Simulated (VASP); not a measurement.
# MgI2 in VASP: notebook

The runs below take MgI2 through single point, with PBE+D3(BJ).

Everything below comes from runs of VASP 6.6.1. Logs are shortened: lines on timing, memory, paths and dates and some standing lists are left out, and cuts for length are marked.

## (1) The cell of the first run

The cell holds a slab with vacuum, 6 atoms: a = 4.131 Å, b = 4.131 Å, c = 24.227 Å, α = 90.00°, β = 90.00°, γ = 120.00°.

## (2) Single point, PBE+D3(BJ) (layers slid over each other, then relaxed in part)

INCAR

```
SYSTEM = MgI2
PREC = Accurate ; ENCUT = 520
EDIFF = 1E-6 ; ISMEAR = 0
SIGMA = 0.05 ; LREAL = .FALSE.
LASPH = .TRUE. ; NELM = 100
ALGO = Normal ; ISIF = 2
LWAVE = .FALSE. ; LCHARG = .FALSE.
LDIPOL = .TRUE. ; IDIPOL = 3
DIPOL = 0.5 0.5 0.403 ; GGA = PE
IVDW = 12 ; NBANDS = 25
```

KPOINTS

```
Automatic mesh
0
G
  9 9 1
  0 0 0
```

POSCAR

```
MgI2
1.0
    4.1311066717      0.0000000000      0.0000000000
   -2.0655533359      3.5776433235      0.0000000000
    0.0000000000      0.0000000000     24.2265083865
I Mg
4 2
Direct
    0.3333333333      0.6666666667      0.1857469483
    0.6666666667      0.3333333333      0.3244418386
    0.6666666667      0.6666666667      0.4825514101
    1.0000000000      0.3333333333      0.6212433899
    0.0000000000      0.0000000000      0.2551348768
    0.3333333333      0.0000000000      0.5518641394
```

Potentials or basis: VASP PAW PBE potentials, release 64 (I, Mg).

The run is started by

```sh
$ cat potpaw_PBE.64/I/POTCAR potpaw_PBE.64/Mg/POTCAR > POTCAR
$ mpirun -np 1 vasp_std > vasp.out
```

OUTCAR:

```text
SYSTEM = MgI2
   PREC = Accurate
   ENCUT = 520
   EDIFF = 1E-6
   ISMEAR = 0
   LREAL = .FALSE.
   LASPH = .TRUE.
   NELM = 100
   ISIF = 2
   GGA = PE
   IVDW = 12
 IVDW          = 12

 ion  position               nearest neighbor table
   1  0.333  0.667  0.186-   5 2.92   5 2.92   5 2.92
   2  0.667  0.333  0.324-   5 2.92   5 2.92   5 2.92
   3  0.667  0.667  0.483-   6 2.92   6 2.92   6 2.92
   4  0.000  0.333  0.621-   6 2.92   6 2.92   6 2.92
   5  0.000  0.000  0.255-   2 2.92   2 2.92   2 2.92   1 2.92   1 2.92   1 2.92
   6  0.333  0.000  0.552-   3 2.92   3 2.92   3 2.92   4 2.92   4 2.92   4 2.92

  LATTYP: Found a hexagonal cell.
 ALAT       =     4.1311066717
 C/A-ratio  =     5.8644112369

  Lattice vectors:

 A1 = (   4.1311066717,   0.0000000000,   0.0000000000)
 A2 = (  -2.0655533359,   3.5776433235,   0.0000000000)
 A3 = (   0.0000000000,   0.0000000000,  24.2265083865)

Analysis of symmetry for initial positions (statically):
=====================================================================
 Subroutine PRICEL returns:
 Original cell was already a primitive cell.

 Routine SETGRP: Setting up the symmetry group for a
 hexagonal supercell.

 Subroutine GETGRP returns: Found  2 space group operations
 (whereof  1 operations were pure point group operations)
 out of a pool of 24 trial point group operations.

The static configuration has the point symmetry C_1 .
 The point group associated with its full space group is S_2 .

Analysis of symmetry for dynamics (positions and initial velocities):
=====================================================================
 Subroutine PRICEL returns:
 Original cell was already a primitive cell.

 Routine SETGRP: Setting up the symmetry group for a
 hexagonal supercell.

 Subroutine GETGRP returns: Found  2 space group operations
 (whereof  1 operations were pure point group operations)
 out of a pool of 24 trial point group operations.

The dynamic configuration has the point symmetry C_1 .
 The point group associated with its full space group is S_2 .

 Subroutine INISYM returns: Found  2 space group operations
 (whereof  1 operations are pure point group operations),
 and found     1 'primitive' translations

----------------------------------------------------------------------------------------

                                     Primitive cell

  volume of cell :     358.0587

  direct lattice vectors                    reciprocal lattice vectors
     4.131106672  0.000000000  0.000000000     0.242065887  0.139756805  0.000000000
    -2.065553336  3.577643323  0.000000000     0.000000000  0.279513610  0.000000000
[... 107 lines left out ...]
   EFERMI =   0.00;   METHOD = LEGACY
   ISMEAR =     0;   SIGMA  =   0.05  broadening in eV -4-tet -1-fermi 0-gaus
   EFERMI_NEDOS =   21; number of points for ismear=-14 and -15
   IALGO  =     38    algorithm
   IMIX   =      4    mixing-type and parameters
     AMIX     =   0.40;   BMIX     =  1.00
     AMIX_MAG =   1.60;   BMIX_MAG =  1.00
  volume/ion in A,a.u.               =      59.68       402.72
  Fermi-wavevector in a.u.,A,eV,Ry     =   0.731936  1.383159  7.289063  0.535731
  Thomas-Fermi vector in A             =   1.824276
   LORBIT       =      0    0 simple, 1 ext, 2 COOP (PROOUT), +10 PAW based schemes
   GGA     = PE    functional components
   LHFCALC =     F    Hartree Fock is set to
   AEXX    =    0.0000 exact exchange contribution
   IVDW    =    12    specifies the selected vdW correction
   LEPSILON=     F    determine dielectric tensor
   LRPA    =     F    only Hartree local field effects (RPA)
 non-spin polarized calculation
 Gauss-broadening in eV      SIGMA  =   0.05
  energy-cutoff  :      520.00
  volume of cell :      358.06
 maximum number of plane-waves:      9709
   NGX = 15   NGY = 15   NGZ = 91

 dipolmoment           0.000000      0.000000     -0.000001 electrons x Angstroem

 number of electron      32.0000001 magnetization

 dipolmoment           0.000000      0.000000      0.003005 electrons x Angstroem

 Free energy of the ion-electron system (eV)
  ---------------------------------------------------
  ext. energy  EPLUGINS =         0.00000000
  ---------------------------------------------------
  free energy    TOTEN  =       -15.41652122 eV

  energy without entropy =      -15.41652122  energy(sigma->0) =      -15.41652122

 E-fermi :  -1.1874     XC(G=0):  -5.0916

 val. band max:       -1.4149135001   @ k =   0.0000   0.0000   0.0000
 cond. band min:       2.1331409910   @ k =  -0.4444   0.4444   0.0000
 fundamental gap:      3.5480544910
 Fermi energy:        -1.1873876529

 k-point     1 :       0.0000    0.0000    0.0000
  band No.  band energies     occupation
      1     -13.3944      2.00000
      2     -13.3369      2.00000
      3     -12.8708      2.00000
      4     -12.8027      2.00000
      5      -4.7066      2.00000
      6      -4.3546      2.00000
[... 661 lines left out ...]
     24       5.4789      0.00000
     25       5.7157      0.00000

 [... further k-points ...]

------------------------ aborting loop because EDIFF is reached ----------------------------------------

 vacuum level on the upper side and lower side of the slab       (xc-potential included)        -0.133        -0.171

 Edisp (eV)   -1.59754

 E8    (eV) :    -0.7337

  FORCE on cell =-STRESS in cart. coord.  units (eV):
  Direction    XX          YY          ZZ          XY          YZ          ZX
  --------------------------------------------------------------------------------------
  -------------------------------------------------------------------------------------
  Total      -0.22553    -0.15118    -0.09122    -0.02224     0.14061    -0.07272
  in kB      -1.00918    -0.67646    -0.40817    -0.09951     0.62919    -0.32542
  external pressure =       -0.70 kB  Pullay stress =        0.00 kB

 VOLUME and BASIS-vectors are now :
 -----------------------------------------------------------------------------
  energy-cutoff  :      520.00
  volume of cell :      358.06
      direct lattice vectors                 reciprocal lattice vectors
     4.131106672  0.000000000  0.000000000     0.242065887  0.139756805  0.000000000
    -2.065553336  3.577643323  0.000000000     0.000000000  0.279513610  0.000000000
     0.000000000  0.000000000 24.226508387     0.000000000  0.000000000  0.041277100

 POSITION                                       TOTAL-FORCE (eV/Angst)
 -----------------------------------------------------------------------------------
     -0.00000      2.38510      4.50000         0.000181     -0.001751      0.009916
      2.06555      1.19255      7.86009         0.023181     -0.034445     -0.009844
      1.37704      2.38510     11.69054        -0.023181      0.034445      0.009844
     -0.68852      1.19255     15.05056        -0.000181      0.001751     -0.009916
      0.00000      0.00000      6.18103        -0.002615      0.001450      0.000284
      1.37704      0.00000     13.36974         0.002615     -0.001450     -0.000284
 -----------------------------------------------------------------------------------
    total drift:                                0.000164     -0.000280      0.275660

  FREE ENERGIE OF THE ION-ELECTRON SYSTEM (eV)
  ---------------------------------------------------
  free  energy   TOTEN  =       -17.0140621397 eV

  energy  without entropy=      -17.0140621397  energy(sigma->0) =      -17.01406214

 vacuum level on the upper side and lower side of the slab         4.804         4.765
```

Wall time 7.4 min (1 thread of Oxide Virtual Turin-like, shared host); peak memory 0.61 GiB.

What came out:

```
Free energy                : -17.0141 eV
Largest force              : 0.043 eV/Å
Band gap on the k mesh     : 3.55 eV (least direct gap 3.93 eV)
Dispersion energy per atom : -0.266 eV
```

Forces in eV/Å, atoms in the order of the input:
```
I    0.000 -0.002  0.010
I    0.023 -0.034 -0.010
I   -0.023  0.034  0.010
I    0.000  0.002 -0.010
Mg  -0.003  0.001  0.000
Mg   0.003 -0.001  0.000
```

Caveat: the cell differs from its parent crystal (layers slid over each other, then relaxed in part); spin-orbit coupling is left out, which moves the levels of the heavy elements.

## (3) Single point, PBE+D3(BJ) (layers slid over each other, then relaxed in part)

INCAR

```
SYSTEM = MgI2
PREC = Accurate
ENCUT = 520
EDIFF = 1E-6
ISMEAR = 0
SIGMA = 0.05
LREAL = .False.
LASPH = .True.
NELM = 100
ALGO = Normal
ISIF = 2
LWAVE = .False.
LCHARG = .False.
LDIPOL = .True.
IDIPOL = 3
DIPOL = 0.5 0.5 0.409
GGA = PE
IVDW = 12
NBANDS = 25
```

KPOINTS

```
Automatic mesh
0
Gamma
  9 9 1
  0 0 0
```

POSCAR

```
MgI2
1.0
    4.1311066717      0.0000000000      0.0000000000
   -2.0655533359      3.5776433235      0.0000000000
    0.0000000000      0.0000000000     24.2265083865
I Mg
4 2
Direct
    0.3333333333      0.6666666667      0.1857469483
    0.6666666667      0.3333333333      0.3244812193
    0.6666666667      0.5000000000      0.4926570014
    1.0000000000      0.1666666667      0.6313896567
    0.0000000000      0.0000000000      0.2551398019
    0.3333333333     -0.1666666667      0.5620015934
```

Potentials or basis: VASP PAW PBE potentials, release 64 (I, Mg).

The run is started by

```sh
$ cat potpaw_PBE.64/I/POTCAR potpaw_PBE.64/Mg/POTCAR > POTCAR
$ mpirun -np 1 vasp_std > vasp.out
```

OUTCAR:

```text
SYSTEM = MgI2
   PREC = Accurate
   ENCUT = 520
   EDIFF = 1E-6
   ISMEAR = 0
   LREAL = .False.
   LASPH = .True.
   NELM = 100
   ISIF = 2
   GGA = PE
   IVDW = 12
 IVDW          = 12

 ion  position               nearest neighbor table
   1  0.333  0.667  0.186-   5 2.92   5 2.92   5 2.92
   2  0.667  0.333  0.324-   5 2.92   5 2.92   5 2.92
   3  0.667  0.500  0.493-   6 2.92   6 2.92   6 2.92
   4  0.000  0.167  0.631-   6 2.92   6 2.92   6 2.92
   5  0.000  0.000  0.255-   2 2.92   2 2.92   2 2.92   1 2.92   1 2.92   1 2.92
[... 892 lines left out ...]
  -------------------------------------------------------------------------------------
  Total      -0.20961    -0.18316    -0.08836    -0.00000     0.07200    -0.03994
  in kB      -0.93791    -0.81956    -0.39539    -0.00001     0.32218    -0.17871
  external pressure =       -0.72 kB  Pullay stress =        0.00 kB

 VOLUME and BASIS-vectors are now :
 -----------------------------------------------------------------------------
  energy-cutoff  :      520.00
  volume of cell :      358.06
      direct lattice vectors                 reciprocal lattice vectors
     4.131106672  0.000000000  0.000000000     0.242065887  0.139756805  0.000000000
    -2.065553336  3.577643323  0.000000000     0.000000000  0.279513610  0.000000000
     0.000000000  0.000000000 24.226508387     0.000000000  0.000000000  0.041277100

 POSITION                                       TOTAL-FORCE (eV/Angst)
 -----------------------------------------------------------------------------------
     -0.00000      2.38510      4.50000         0.000280     -0.000762      0.010025
      2.06555      1.19255      7.86105         0.010616     -0.017199     -0.009903
      1.72129      1.78882     11.93536        -0.010616      0.017199      0.009903
     -0.34426      0.59627     15.29637        -0.000280      0.000762     -0.010025
      0.00000      0.00000      6.18115        -0.000790      0.000818     -0.000178
     -0.34426      2.98137     13.61534         0.000790     -0.000818      0.000178
 -----------------------------------------------------------------------------------
    total drift:                                0.000059     -0.000101      0.151815

  FREE ENERGIE OF THE ION-ELECTRON SYSTEM (eV)
  ---------------------------------------------------
  free  energy   TOTEN  =       -16.9925515132 eV

  energy  without entropy=      -16.9925515132  energy(sigma->0) =      -16.99255151

 vacuum level on the upper side and lower side of the slab         4.809         4.788
```

stdout:

```text
POSCAR found type information on POSCAR I Mg
 POSCAR found :  2 types and       6 ions
 scaLAPACK will be used
 LDA part: xc-table for (Slater+PW92), standard interpolation
 POSCAR, INCAR and KPOINTS ok, starting setup
 FFT: planning ... GRIDC
 FFT: planning ... GRID_SOFT
 FFT: planning ... GRID
 WAVECAR not read
 entering main loop
```

Run time: 6 min. Hardware: 1 thread of Oxide Virtual Turin-like, shared host; peak memory 0.6 GiB.

Results:

| Item | Value |
| --- | --- |
| Free energy | -16.9926 eV |
| Largest force | 0.023 eV/Å |
| Band gap on the k mesh | 3.57 eV (least direct gap 3.93 eV) |
| Dispersion energy per atom | -0.262 eV |

Forces in eV/Å, atoms in the order of the input:
```
I    0.000 -0.001  0.010
I    0.011 -0.017 -0.010
I   -0.011  0.017  0.010
I    0.000  0.001 -0.010
Mg  -0.001  0.001  0.000
Mg   0.001 -0.001  0.000
```

Caveat: the cell differs from its parent crystal (layers slid over each other, then relaxed in part); spin-orbit coupling is left out, which moves the levels of the heavy elements.

## (4) Single point, PBE+D3(BJ) (layers slid over each other, then relaxed in part)

INCAR

```
SYSTEM = MgI2
PREC = Accurate
ENCUT = 520
EDIFF = 1E-6
ISMEAR = 0
SIGMA = 0.05
LREAL = .FALSE.
LASPH = .TRUE.
NELM = 60
ALGO = Normal
ISIF = 2
LWAVE = .FALSE.
LCHARG = .FALSE.
LDIPOL = .TRUE.
IDIPOL = 3
DIPOL = 0.5 0.5 0.399
GGA = PE
IVDW = 12
NBANDS = 25
```

KPOINTS

```
regular mesh
0
G
  9 9 1
  0 0 0
```

POSCAR

```
MgI2
1.0
    4.1311066717      0.0000000000      0.0000000000
   -2.0655533359      3.5776433235      0.0000000000
    0.0000000000      0.0000000000     24.2265083865
I Mg
4 2
Direct
    0.3333333333      0.6666666667      0.1857469483
    0.6666666667      0.3333333333      0.3243920489
    0.8333333333      1.0000000000      0.4745826563
    1.1666666667      0.6666666667      0.6132241442
    0.0000000000      0.0000000000      0.2551270452
    0.5000000000      0.3333333333      0.5438516115
```

Potentials or basis: VASP PAW PBE potentials, release 64 (I, Mg).

The run is started by

```sh
$ cat potpaw_PBE.64/I/POTCAR potpaw_PBE.64/Mg/POTCAR > POTCAR
$ mpirun -np 1 vasp_std > vasp.out
```

OUTCAR:

```text
SYSTEM = MgI2
   PREC = Accurate
   ENCUT = 520
   EDIFF = 1E-6
   ISMEAR = 0
   LREAL = .FALSE.
   LASPH = .TRUE.
   NELM = 60
   ISIF = 2
   GGA = PE
   IVDW = 12
 IVDW          = 12

 ion  position               nearest neighbor table
   1  0.333  0.667  0.186-   5 2.92   5 2.92   5 2.92
   2  0.667  0.333  0.324-   5 2.92   5 2.92   5 2.92
   3  0.833  0.000  0.475-   6 2.92   6 2.92   6 2.92
   4  0.167  0.667  0.613-   6 2.92   6 2.92   6 2.92
   5  0.000  0.000  0.255-   2 2.92   2 2.92   2 2.92   1 2.92   1 2.92   1 2.92
   6  0.500  0.333  0.544-   3 2.92   3 2.92   3 2.92   4 2.92   4 2.92   4 2.92

  LATTYP: Found a hexagonal cell.
 ALAT       =     4.1311066717
 C/A-ratio  =     5.8644112369

  Lattice vectors:

 A1 = (   4.1311066717,   0.0000000000,   0.0000000000)
 A2 = (  -2.0655533359,   3.5776433235,   0.0000000000)
 A3 = (   0.0000000000,   0.0000000000,  24.2265083865)

Analysis of symmetry for initial positions (statically):
=====================================================================
 Subroutine PRICEL returns:
 Original cell was already a primitive cell.

[... 193 lines left out ...]
      2     -13.3334      2.00000
      3     -12.8812      2.00000
      4     -12.7954      2.00000
      5      -4.7389      2.00000
      6      -4.3341      2.00000
[... 661 lines left out ...]
     24       5.4029      0.00000
     25       5.6404      0.00000

 [... further k-points ...]

------------------------ aborting loop because EDIFF is reached ----------------------------------------

 vacuum level on the upper side and lower side of the slab       (xc-potential included)        -0.168        -0.199

 Edisp (eV)   -1.62196

 E8    (eV) :    -0.7452

  FORCE on cell =-STRESS in cart. coord.  units (eV):
  Direction    XX          YY          ZZ          XY          YZ          ZX
  --------------------------------------------------------------------------------------
  -------------------------------------------------------------------------------------
  Total      -0.16287    -0.16616    -0.08396    -0.07288    -0.07333     0.13120
  in kB      -0.72876    -0.74349    -0.37567    -0.32613    -0.32811     0.58707
  external pressure =       -0.62 kB  Pullay stress =        0.00 kB

 VOLUME and BASIS-vectors are now :
 -----------------------------------------------------------------------------
  energy-cutoff  :      520.00
  volume of cell :      358.06
      direct lattice vectors                 reciprocal lattice vectors
     4.131106672  0.000000000  0.000000000     0.242065887  0.139756805  0.000000000
    -2.065553336  3.577643323  0.000000000     0.000000000  0.279513610  0.000000000
     0.000000000  0.000000000 24.226508387     0.000000000  0.000000000  0.041277100

 POSITION                                       TOTAL-FORCE (eV/Angst)
 -----------------------------------------------------------------------------------
     -0.00000      2.38510      4.50000        -0.002203      0.000630      0.009966
      2.06555      1.19255      7.85889        -0.029448      0.021262     -0.010415
      3.44259      0.00000     11.49748         0.029448     -0.021262      0.010415
     -0.68852      2.38510     14.85628         0.002203     -0.000630     -0.009966
      0.00000      0.00000      6.18084         0.000069     -0.001537     -0.000248
      1.37704      1.19255     13.17563        -0.000069      0.001537      0.000248
 -----------------------------------------------------------------------------------
    total drift:                               -0.000151      0.000089      0.219711

  FREE ENERGIE OF THE ION-ELECTRON SYSTEM (eV)
  ---------------------------------------------------
  free  energy   TOTEN  =       -17.0330066125 eV

  energy  without entropy=      -17.0330066124  energy(sigma->0) =      -17.03300661

 vacuum level on the upper side and lower side of the slab         4.795         4.764
```

Wall time 6.4 min (1 thread of Oxide Virtual Turin-like, shared host); peak memory 0.6 GiB.

What came out:

```yaml
Free_energy: -17.0330 eV
Largest_force: 0.038 eV/Å
Band_gap_on_the_k_mesh: 3.50 eV (least direct gap 3.92 eV)
Dispersion_energy_per_atom: -0.270 eV
```

Forces in eV/Å, atoms in the order of the input:
```
I   -0.002  0.001  0.010
I   -0.029  0.021 -0.010
I    0.029 -0.021  0.010
I    0.002 -0.001 -0.010
Mg   0.000 -0.002  0.000
Mg   0.000  0.002  0.000
```

Caveat: the cell differs from its parent crystal (layers slid over each other, then relaxed in part); spin-orbit coupling is left out, which moves the levels of the heavy elements.

## (5) Overview

| cell | gap on the mesh (eV) | largest force (eV/Å) |
| --- | --- | --- |
| as given, atomic positions A | 3.55 | 0.04 |
| as given, atomic positions B | 3.57 | 0.02 |
| as given, atomic positions C | 3.50 | 0.04 |

Alike in all rows: task single point; level PBE+D3(BJ); potentials or basis VASP PAW PBE potentials, release 64 (I, Mg); no spin polarisation; k mesh 9 × 9 × 1; cutoff (eV) 520; smearing gaussian 0.05 eV.

Caveats: spin-orbit coupling is left out, which moves the levels of the heavy elements.

Total energies depend on the potentials used, so only differences within one code and one set of settings carry meaning.
